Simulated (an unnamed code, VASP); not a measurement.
Given: the input of a run of the unnamed code on YN.

File input.yaml:

```yaml
crystal:
  lattice:
    - [0.0, 2.4385, 2.4385]
    - [2.4385, 0.0, 2.4385]
    - [2.4385, 2.4385, 0.0]
  atoms:
    - { symbol: "Y", position: [0.0, 0.0, 0.0] }
    - { symbol: "N", position: [0.5, 0.5, 0.5] }
kpoints:
  mp_grid: { grid: [9, 9, 9] }
scf:
  occupations: { method: gaussian, width: 0.02 }
hamiltonian:
  xc: pbe
  pseudopotentials: { kind: all_electron, lapw: { basis_error: 0.001 } }
output:
  forces: true
  stress: true
  eigenvalues: true
```

Potentials or basis: all-electron LAPW, scalar-relativistic.

Run with:

```bash
$ dft run input.yaml --threads 1 --pin off --max-ram 3072MiB --backend cpu --events-out ev --progress --plain --runs-dir out
```

Task: Translate it to VASP 6.6.1. Potentials there: VASP PAW PBE potentials, release 64 (Y_sv, N).

Result: As run (the cutoff follows the program's own potentials):

INCAR

```
PREC = Accurate
ENCUT = 600
EDIFF = 1E-6
ISMEAR = 0
SIGMA = 0.02
LREAL = False
LASPH = True
NELM = 120
ALGO = Normal
ISIF = 2
LWAVE = False
LCHARG = False
GGA = PE
NBANDS = 15
GGA_COMPAT = False
```

The input KPOINTS:

```
regular mesh
0
Gamma
  9 9 9
```

Contents of POSCAR:

```
YN
1.0
    0.0000000000      2.4385000000      2.4385000000
    2.4385000000      0.0000000000      2.4385000000
    2.4385000000      2.4385000000      0.0000000000
Y N
1 1
Direct
    0.0000000000      0.0000000000      0.0000000000
    0.5000000000      0.5000000000      0.5000000000
```

Potentials or basis: VASP PAW PBE potentials, release 64 (Y_sv, N).

Run with:

```console
$ cat potpaw_PBE.64/Y_sv/POTCAR potpaw_PBE.64/N/POTCAR > POTCAR
$ mpirun -np 1 vasp_std > vasp.out
```

Both were run:

|  | VASP | unnamed code | unnamed code less VASP |
| --- | --- | --- | --- |
| gap on the k mesh at the Fermi level (eV) | 0.23 | 0.24 | +0.001 |
| least direct gap on the mesh (eV) | 0.64 | 0.64 | +0.001 |
| pressure (GPa) | 2.7 | 3.0 | +0.28 |

The unnamed code ran all-electron here, and VASP with PAW potentials.

Run times:

- unnamed code: 4.6 s of wall time on 1 thread of an Arm Neoverse V2, started by `dft run input.yaml --threads 1 --pin off --max-ram 3072MiB --backend cpu --events-out ev --progress --plain --runs-dir out`.

Each time is that of a single run on a host shared with other jobs, which can slow it. A time includes anything else that the run computed. The unnamed code was a development build.
